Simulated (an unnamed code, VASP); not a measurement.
# Two plane-wave programs on Zn

Contents of POSCAR:

```
Zn
1.0
    0.0000000000      2.0033108028      2.0033108028
    2.0033108028      0.0000000000      2.0033108028
    2.0033108028      2.0033108028      0.0000000000
Zn
1
Direct
    0.0000000000      0.0000000000      0.0000000000
```

INCAR.step1

```
PREC     = Accurate       # precision mode
ENCUT    = 520            # plane-wave cutoff, eV
EDIFF    = 1E-5           # SCF threshold, eV
ISMEAR   = -1             # smearing method
SIGMA    = 0.05           # smearing width, eV
LREAL    = F              # projectors in reciprocal space
LASPH    = T              # aspherical terms in the spheres
NELM     = 80             # most SCF steps
ALGO     = Normal         # electronic algorithm
ISIF     = 2              # what is computed and relaxed
LWAVE    = T              # write WAVECAR
LCHARG   = F              # write CHGCAR
NBANDS   = 12             # bands
GGA      = PE             # functional
```

File INCAR.step2:

```
PREC     = Accurate       # precision mode
ENCUT    = 520            # plane-wave cutoff, eV
EDIFF    = 1E-6           # SCF threshold, eV
ISMEAR   = -1             # smearing method
SIGMA    = 0.05           # smearing width, eV
LREAL    = F              # projectors in reciprocal space
LASPH    = T              # aspherical terms in the spheres
NELM     = 80             # most SCF steps
ALGO     = Normal         # electronic algorithm
ISIF     = 2              # what is computed and relaxed
LWAVE    = F              # write WAVECAR
LCHARG   = F              # write CHGCAR
GGA      = PE             # functional
LHFCALC  = T              # exact exchange
HFSCREEN = 0.2079         # screening, 1/A
PRECFOCK = Normal       
NBANDS   = 12             # bands
ISTART   = 1
```

KPOINTS

```
regular mesh
0
Gamma
  8 8 8
```

Contents of input:

```
crystal:
  lattice:
    - [0.0, 2.0033108028, 2.0033108028]
    - [2.0033108028, 0.0, 2.0033108028]
    - [2.0033108028, 2.0033108028, 0.0]
  atoms:
    - { symbol: Zn, position: [0.0, 0.0, 0.0] }
hamiltonian:
  xc: hse06
  pseudopotentials: { kind: paw }
kpoints:
  mp_grid: { grid: [8, 8, 8] }
scf:
  occupations: { method: fermi_dirac, width: 0.05 }
output:
  forces: true
  stress: true
  eigenvalues: true
  write_density: true
  write_potential: true
  elf: true
  volumetric_format: npy
```

Alike in both runs: task single point; functional HSE06; k mesh 8 × 8 × 8; occupations fermi-dirac, width 0.05 eV; no spin polarisation.

|  | VASP | unnamed code |
| --- | --- | --- |
| version | VASP 6.6.1 | unnamed code |
| potentials or method | VASP PAW PBE potentials, release 64 (Zn) | unnamed-code PAW |
| plane-wave cutoff (eV) | 520 | 420 |
| valence electrons in the cell | 12 | 12 |

|  | VASP | unnamed code | unnamed code less VASP |
| --- | --- | --- | --- |
| gap on the k mesh at the Fermi level (eV) | none | none | - |
| pressure (GPa) | -3.1 | -3.1 | +0.04 |

A gap of «none» marks a metal or a gap that the smearing closes.

How long it took:

|  | VASP | unnamed code |
| --- | --- | --- |
| wall time | not given | 42 s |
| run on | 1 core | 2 threads |
| processor | Intel Xeon Platinum 8488C (Sapphire Rapids) | AMD EPYC 7R13 (Zen 3) |
| GPUs | none | 1 NVIDIA H100 GPU |
| launch command | `mpirun -np 1 vasp_std > vasp.out` | not recorded |

Each run was timed once on a host shared with other jobs, which can slow it. A time includes anything else that the run computed. The unnamed code was a development build.
